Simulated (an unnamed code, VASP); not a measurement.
**Two plane-wave programs on TlAs2**

The input INCAR:

```
SYSTEM = TlAs2
ALGO     = Fast           ! electronic algorithm
EDIFF    = 1E-7           ! SCF threshold, eV
ENCUT    = 520            ! plane-wave cutoff, eV
GGA      = PE             ! functional
ISIF     = 2              ! what is computed and relaxed
ISMEAR   = 0              ! smearing method
LASPH    = .TRUE.         ! aspherical terms in the spheres
LCHARG   = .FALSE.        ! write CHGCAR
LREAL    = .FALSE.        ! projectors in reciprocal space
LWAVE    = .FALSE.        ! write WAVECAR
NBANDS   = 18             ! bands
NELM     = 60             ! most SCF steps
PREC     = Accurate       ! precision mode
SIGMA    = 0.1            ! smearing width, eV
```

Contents of KPOINTS:

```
k-points
0
G
  6 6 6
  0 0 0
```

POSCAR

```
TlAs2
1.0
    0.0000000000      3.2585406648      3.2585406648
    3.2585406648      0.0000000000      3.2585406648
    3.2585406648      3.2585406648      0.0000000000
Tl As
1 2
Direct
    0.0000000000      0.0000000000      0.0000000000
    0.2500000000      0.2500000000      0.2500000000
    0.7500000000      0.7500000000      0.7500000000
```

Input for the unnamed code:

```yaml
crystal:
  lattice:
    - [0.0, 3.2585406648, 3.2585406648]
    - [3.2585406648, 0.0, 3.2585406648]
    - [3.2585406648, 3.2585406648, 0.0]
  atoms:
    - { symbol: Tl, position: [0.0, 0.0, 0.0] }
    - { symbol: As, position: [0.25, 0.25, 0.25] }
    - { symbol: As, position: [0.75, 0.75, 0.75] }
basis:
  ecutwfc: 420
kpoints:
  mp_grid: { grid: [6, 6, 6] }
hamiltonian:
  xc: pbe
scf:
  occupations: { method: gaussian, width: 0.1 }
  lower_state_search: "off"
output:
  forces: true
  stress: true
  eigenvalues: true
```

Alike in both runs: task single point; functional PBE; k mesh 6 × 6 × 6; occupations gaussian, width 0.1 eV; no spin polarisation.

```csv
,VASP,unnamed code
version,VASP 6.6.1,unnamed code
potentials or method,"VASP PAW PBE potentials, release 64 (Tl_d, As)","scalar-relativistic, plane waves, PAW"
plane-wave cutoff (eV),520,420
valence electrons in the cell,23,43
```

|  | VASP | unnamed code | unnamed code less VASP |
| --- | --- | --- | --- |
| gap on the k mesh at the Fermi level (eV) | none | none | - |
| pressure (GPa) | 11.0 | 10.9 | -0.05 |

A gap of «none» marks a metal or a gap that the smearing closes. With one functional, cell and mesh, what is left measures potentials, basis and numerics. VASP's potentials hold 23 valence electrons a cell and the unnamed code's 43, so a difference there can come from the potentials and not from the codes.

Spin-orbit coupling is off throughout.

How long it took:

- unnamed code: 0.79 s of wall time on 1 thread of an AMD EPYC 9R45 (Zen 5), started by `dft run input.yaml --threads 1 --pin off --max-ram 2560MiB --backend cpu --events-out ev --progress --plain --runs-dir out`.

Each run was timed once on a host shared with other jobs, which can slow it. A time includes anything else that the run computed. The unnamed code was a development build. These times show the scale of the cost.
